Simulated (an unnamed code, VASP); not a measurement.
InAg2: VASP beside the unnamed code

```
In Ag
1.0
    -0.01064    3.48027    3.48128
     3.47437    0.03470    3.43594
     3.52040    3.48095   -0.01132
In Ag
1 2
Direct
  0.96872 0.03268 0.00945
  0.28478 0.21047 0.24890
  0.76023 0.71219 0.78100
```

Alike in both runs: task single point; functional r2SCAN; k mesh 5 × 5 × 5; occupations tetrahedron; no spin polarisation.

|  | VASP | unnamed code |
| --- | --- | --- |
| version | VASP 6.6.1 | unnamed code |
| potentials or method | VASP PAW PBE potentials, release 64 (In_d, Ag) | PAW plane waves |
| plane-wave cutoff (eV) | 440 | 500 |
| valence electrons in the cell | 35 | 51 |

```tsv
	VASP	unnamed code	unnamed code less VASP
pressure (GPa)	-5.9	-5.8	+0.01
traceless stress, the component that is largest in VASP (GPa)	-1.18	-1.15	+0.032
rms of the force components (eV/Å)	0.385	0.377	-0.0081
```

VASP's potentials were made for PBE, not for r2SCAN. Atom by atom the forces differ by 0.008 eV/Å (rms over components). VASP's potentials hold 35 valence electrons a cell and the unnamed code's 51, so a difference there can come from the potentials and not from the codes. The unnamed code's warnings: band table not solved further, product built on unsolved table, tetrahedron derivatives may miss energy slope.
